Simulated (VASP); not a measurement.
# NiO (P4_2/mmc) in VASP: notebook

NiO is run at these levels: PBE; tasks: single point.

Program: VASP 6.6.1. These are calculated values, not measurements. Logs are shortened: lines on timing, memory, paths and dates and some standing lists are left out, and cuts for length are marked.

## (1) The cell of the first run

Symmetry: P4_2/mmc, No. 131, tetragonal system. The conventional cell has a = 2.867 Å, b = 2.867 Å, c = 5.029 Å, α = 90.00°, β = 90.00°, γ = 90.00°. Ni (site symmetry mmm) has 4 O at 1.91 Å within 2.5 Å. Within 2.5 Å of O (site symmetry -4m2) lie 4 Ni at 1.91 Å.

## (2) Single point, PBE (volume scaled by 1.03, then relaxed in part)

INCAR reads:

```
SYSTEM = NiO
PREC     = Accurate       ! precision mode
ENCUT    = 520            ! plane-wave cutoff, eV
EDIFF    = 1E-6           ! SCF threshold, eV
ISMEAR   = 0              ! smearing method
SIGMA    = 0.1            ! smearing width, eV
LREAL    = .False.        ! projectors in reciprocal space
LASPH    = .True.         ! aspherical terms in the spheres
NELM     = 80             ! most SCF steps
ALGO     = Normal         ! electronic algorithm
ISIF     = 2              ! what is computed and relaxed
LWAVE    = .False.        ! write WAVECAR
LCHARG   = .False.        ! write CHGCAR
GGA      = PE             ! functional
NBANDS   = 24             ! bands
```

KPOINTS reads:

```
regular mesh
0
Gamma
  16 16 10
  0 0 0
```

POSCAR reads:

```
NiO
1.0
    2.8669693919      0.0000000000      0.0000000000
    0.0000000000      2.8669693919      0.0000000000
    0.0000000000      0.0000000000      5.0286134573
Ni O
2 2
Direct
    0.0000000000      0.5000000000      0.5000000000
    0.5000000000      0.0000000000      0.0000000000
    0.0000000000      0.0000000000      0.2500000000
    0.0000000000      0.0000000000      0.7500000000
```

Potentials or basis: VASP PAW PBE potentials, release 64 (Ni, O).

Command:

```
$ cat potpaw_PBE.64/Ni/POTCAR potpaw_PBE.64/O/POTCAR > POTCAR
$ mpirun -np 1 vasp_std > vasp.out
```

OUTCAR:

```text
SYSTEM = NiO
   PREC = Accurate
   ENCUT = 520
   EDIFF = 1E-6
   ISMEAR = 0
   LREAL = .False.
   LASPH = .True.
   NELM = 80
   ISIF = 2
   GGA = PE

 ion  position               nearest neighbor table
   1  0.000  0.500  0.500-   3 1.91   4 1.91   3 1.91   4 1.91
   2  0.500  0.000  0.000-   3 1.91   4 1.91   3 1.91   4 1.91
   3  0.000  0.000  0.250-   1 1.91   2 1.91   1 1.91   2 1.91
   4  0.000  0.000  0.750-   1 1.91   2 1.91   1 1.91   2 1.91

  LATTYP: Found a simple tetragonal cell.
 ALAT       =     2.8669693919
 C/A-ratio  =     1.7539822614

  Lattice vectors:

 A1 = (   2.8669693919,   0.0000000000,   0.0000000000)
 A2 = (   0.0000000000,   2.8669693919,   0.0000000000)
 A3 = (   0.0000000000,   0.0000000000,   5.0286134573)

Analysis of symmetry for initial positions (statically):
=====================================================================
 Subroutine PRICEL returns:
 Original cell was already a primitive cell.

 Routine SETGRP: Setting up the symmetry group for a
 simple tetragonal supercell.

 Subroutine GETGRP returns: Found 16 space group operations
 (whereof  8 operations were pure point group operations)
 out of a pool of 16 trial point group operations.

The static configuration has the point symmetry D_2h.
 The point group associated with its full space group is D_4h.

Analysis of symmetry for dynamics (positions and initial velocities):
=====================================================================
 Subroutine PRICEL returns:
 Original cell was already a primitive cell.

 Routine SETGRP: Setting up the symmetry group for a
 simple tetragonal supercell.

 Subroutine GETGRP returns: Found 16 space group operations
 (whereof  8 operations were pure point group operations)
 out of a pool of 16 trial point group operations.

The dynamic configuration has the point symmetry D_2h.
 The point group associated with its full space group is D_4h.

 Subroutine INISYM returns: Found 16 space group operations
 (whereof  8 operations are pure point group operations),
 and found     1 'primitive' translations

----------------------------------------------------------------------------------------

                                     Primitive cell

  volume of cell :      41.3328

[... 83 lines left out ...]
   PREC   = accura    normal or accurate (medium, high low for compatibility)
   ISTART =      0    job   : 0-new  1-cont  2-samecut
   ICHARG =      2    charge: 1-file 2-atom 10-const
   ISPIN  =      1    spin polarized calculation?
   LNONCOLLINEAR =      F non collinear calculations
   LSORBIT =      F    spin-orbit coupling
   LASPH  =      T    aspherical Exc in radial PAW
   ENCUT  =  520.0 eV  38.22 Ry    6.18 a.u.   5.33  5.33  9.35*2*pi/ulx,y,z
   NELM   =     80;   NELMIN=  2; NELMDL= -5     # of ELM steps
   EDIFF  = 0.1E-05   stopping-criterion for ELM
   LREAL  =      F    real-space projection
   EDIFFG = 0.1E-04   stopping-criterion for IOM
   NSW    =      0    number of steps for IOM
   IBRION =     -1    ionic relax: 0-MD 1-quasi-New 2-CG
   NFREE  =      0    steps in history (QN), initial steepest desc. (CG)
   ISIF   =      2    stress and relaxation
   ISYM   =      2    0-nonsym 1-usesym 2-fastsym
   POTIM  = 0.5000    time-step for ionic-motion
   TEBEG  =    0.0;   TEEND  =   0.0 temperature during run
   PSTRESS=    0.0 pullay stress
   NELECT =      32.0000    total number of electrons
   NUPDOWN=      -1.0000    fix difference up-down
   EMIN   =  10.00;   EMAX   =-10.00  energy-range for DOS
   EFERMI =   0.00;   METHOD = LEGACY
   ISMEAR =     0;   SIGMA  =   0.10  broadening in eV -4-tet -1-fermi 0-gaus
   EFERMI_NEDOS =   21; number of points for ismear=-14 and -15
   IALGO  =     38    algorithm
   IMIX   =      4    mixing-type and parameters
     AMIX     =   0.40;   BMIX     =  1.00
     AMIX_MAG =   1.60;   BMIX_MAG =  1.00
  volume/ion in A,a.u.               =      10.33        69.73
  Fermi-wavevector in a.u.,A,eV,Ry     =   1.503234  2.840701 30.745270  2.259714
  Thomas-Fermi vector in A             =   2.614371
   LORBIT       =      0    0 simple, 1 ext, 2 COOP (PROOUT), +10 PAW based schemes
   GGA     = PE    functional components
   LHFCALC =     F    Hartree Fock is set to
   AEXX    =    0.0000 exact exchange contribution
   IVDW    =     0    specifies the selected vdW correction
   LEPSILON=     F    determine dielectric tensor
   LRPA    =     F    only Hartree local field effects (RPA)
 non-spin polarized calculation
 Gauss-broadening in eV      SIGMA  =   0.10
  energy-cutoff  :      520.00
  volume of cell :       41.33
 maximum number of plane-waves:      1133
 NGX is ok and might be reduce to    24
   NGX = 11   NGY = 11   NGZ = 19

 number of electron      32.0000007 magnetization

 Free energy of the ion-electron system (eV)
  ---------------------------------------------------
  ext. energy  EPLUGINS =         0.00000000
  ---------------------------------------------------
  free energy    TOTEN  =       -24.25578581 eV

  energy without entropy =      -24.24574335  energy(sigma->0) =      -24.25076458

 E-fermi :   6.2031     XC(G=0): -11.7539

 val. band max:        6.2018305392   @ k =   0.3125   0.3125   0.0000
 cond. band min:       6.2049746013   @ k =   0.5000   0.5000   0.5000
 fundamental gap:      0.0031440622
 Fermi energy:         6.2031315352

 k-point     1 :       0.0000    0.0000    0.0000
  band No.  band energies     occupation
      1     -14.3255      2.00000
      2     -12.8649      2.00000
      3      -2.4631      2.00000
      4       0.4796      2.00000
      5       0.4796      2.00000
      6       2.3279      2.00000
[... 637 lines left out ...]
     23      19.4831      0.00000
     24      19.8260      0.00000

 [... further k-points ...]
[... 5 lines left out ...]
  --------------------------------------------------------------------------------------
  -------------------------------------------------------------------------------------
  Total       -1.1789254     -1.1789254     -1.0915003      0.0000000      0.0000000      0.0000000
  in kB      -45.6985630    -45.6985630    -42.3097116      0.0000000      0.0000000      0.0000000
  external PRESSURE =     -44.5689459 kB  Pullay stress =       0.0000000 kB

 VOLUME and BASIS-vectors are now :
 -----------------------------------------------------------------------------
  energy-cutoff  :      520.00
  volume of cell :       41.33
      direct lattice vectors                 reciprocal lattice vectors
     2.866969392  0.000000000  0.000000000     0.348800375  0.000000000  0.000000000
     0.000000000  2.866969392  0.000000000     0.000000000  0.348800375  0.000000000
     0.000000000  0.000000000  5.028613457     0.000000000  0.000000000  0.198861974

 POSITION                                       TOTAL-FORCE (eV/Angst)
 -----------------------------------------------------------------------------------
      0.00000      1.43348      2.51431         0.000000      0.000000      0.000000
      1.43348      0.00000      0.00000         0.000000      0.000000      0.000000
      0.00000      0.00000      1.25715         0.000000      0.000000     -0.000000
      0.00000      0.00000      3.77146         0.000000     -0.000000     -0.000000
 -----------------------------------------------------------------------------------
    total drift:                                0.000000      0.000000     -0.000000

  FREE ENERGIE OF THE ION-ELECTRON SYSTEM (eV)
  ---------------------------------------------------
  free  energy   TOTEN  =       -24.2557858065 eV

  energy  without entropy=      -24.2457433497  energy(sigma->0) =      -24.25076458
```

OSZICAR:

```text
N       E                     dE             d eps       ncg     rms          rms(c)
DAV:   1     0.250776606605E+03    0.25078E+03   -0.15518E+04 13080   0.174E+03
DAV:   2    -0.493189852702E+01   -0.25571E+03   -0.22956E+03 13568   0.357E+02
DAV:   3    -0.295724105590E+02   -0.24641E+02   -0.23872E+02 15912   0.129E+02
DAV:   4    -0.300001708630E+02   -0.42776E+00   -0.42743E+00 14520   0.177E+01
DAV:   5    -0.300089299538E+02   -0.87591E-02   -0.87587E-02 17368   0.237E+00    0.229E+01
DAV:   6    -0.290221858083E+02    0.98674E+00   -0.32018E+01 17432   0.108E+02    0.249E+01
DAV:   7    -0.242586733129E+02    0.47635E+01   -0.13043E+01 15320   0.964E+01    0.711E+00
DAV:   8    -0.242550482358E+02    0.36251E-02   -0.16411E+00 16464   0.133E+01    0.198E+00
DAV:   9    -0.242564350414E+02   -0.13868E-02   -0.96222E-02 14176   0.276E+00    0.492E-01
DAV:  10    -0.242556715277E+02    0.76351E-03   -0.37090E-03 18576   0.107E+00    0.141E-01
DAV:  11    -0.242557957592E+02   -0.12423E-03   -0.92263E-04 16504   0.292E-01    0.604E-02
DAV:  12    -0.242557752465E+02    0.20513E-04   -0.94438E-05 15824   0.103E-01    0.239E-02
DAV:  13    -0.242557863311E+02   -0.11085E-04   -0.16370E-05 15536   0.485E-02    0.779E-03
DAV:  14    -0.242557858065E+02    0.52460E-06   -0.99930E-07 11928   0.186E-02
   1 F= -.24255786E+02 E0= -.24250765E+02  d E =-.100425E-01
```

Wall time 77 s (1 thread of Intel Xeon 6975P-C (Granite Rapids), shared host); peak memory 0.33 GiB.

What came out:

| Item | Value |
| --- | --- |
| Free energy | -24.2558 eV |
| Pressure | -4.5 GPa |
| Band gap on the k mesh | zero (band 16 reaches 6.40 eV, above the bottom of band 17 at 6.05 eV) |

Caveat: the run has no spin polarisation; semilocal functionals often make such compounds metallic where correlation or magnetic order opens a gap, which also shifts bond lengths. Spin polarisation is off, so any magnetic state and its effect on volume and gap are missing.

## (3) Single point, PBE (volume scaled by 1.06, then relaxed in part)

INCAR reads:

```
PREC = Accurate
ENCUT = 520
EDIFF = 1E-6
ISMEAR = 0
SIGMA = 0.1
LREAL = F
LASPH = T
NELM = 80
ALGO = Normal
ISIF = 2
LWAVE = F
LCHARG = T
GGA = PE
LELF = T
LVHAR = T
NBANDS = 24
```

KPOINTS reads:

```
Automatic mesh
0
Gamma
  16 16 10
```

POSCAR reads:

```
NiO
1.0
    2.9027294984      0.0000000000      0.0000000000
    0.0000000000      2.9027294984      0.0000000000
    0.0000000000      0.0000000000      5.0483548485
Ni O
2 2
Direct
    0.0000000000      0.5000000000      0.5000000000
    0.5000000000      0.0000000000      0.0000000000
    0.0000000000      0.0000000000      0.2500000000
    0.0000000000      0.0000000000      0.7500000000
```

Potentials or basis: VASP PAW PBE potentials, release 64 (Ni, O).

Command:

```
$ cat potpaw_PBE.64/Ni/POTCAR potpaw_PBE.64/O/POTCAR > POTCAR
$ mpirun -np 1 vasp_std > vasp.out
```

Run time: 79 s. Hardware: 1 thread of Intel Xeon 6975P-C (Granite Rapids), shared host; peak memory 0.34 GiB.

Results (log left out):

| Quantity | Value |
| --- | --- |
| Free energy | -24.2069 eV |
| Pressure | -8.7 GPa |
| Band gap on the k mesh | zero (band 16 reaches 6.02 eV, above the bottom of band 17 at 5.67 eV) |

Stress tensor (GPa, compression positive):
```
-8.80  0.00  0.00
 0.00 -8.80  0.00
 0.00  0.00 -8.51
```

Levels at points of the mesh, in eV from the Fermi level:
| k point | band 12 | band 13 | band 14 | band 15 | band 16 | band 17 | band 18 | band 19 | band 20 | band 21 |
| --- | --- | --- | --- | --- | --- | --- | --- | --- | --- | --- |
| (0.00, 0.00, 0.00) | -1.16 | -1.16 | -1.10 | -0.97 | -0.92 | 1.46 | 1.46 | 2.49 | 6.48 | 8.35 |
| (0.50, 0.00, 0.00) | -1.37 | -1.14 | -0.76 | -0.53 | -0.13 | 0.91 | 1.15 | 4.40 | 6.69 | 7.23 |
| (0.50, 0.50, 0.00) | -1.37 | -1.37 | -1.08 | -0.55 | 0.19 | 0.19 | 1.79 | 2.55 | 8.11 | 11.19 |
| (0.00, 0.00, 0.50) | -1.48 | -1.03 | -1.03 | -0.49 | -0.49 | 0.83 | 0.83 | 4.32 | 4.32 | 12.60 |
| (0.50, 0.00, 0.50) | -1.45 | -1.41 | -1.03 | -0.84 | -0.37 | 0.82 | 1.50 | 4.74 | 6.85 | 8.62 |
| (0.50, 0.50, 0.50) | -1.40 | -0.88 | -0.88 | 0.01 | 0.01 | 0.36 | 0.36 | 4.68 | 4.68 | 11.91 |

Caveat: the run has no spin polarisation; semilocal functionals often make such compounds metallic where correlation or magnetic order opens a gap, which also shifts bond lengths. Spin polarisation is off, so any magnetic state and its effect on volume and gap are missing.
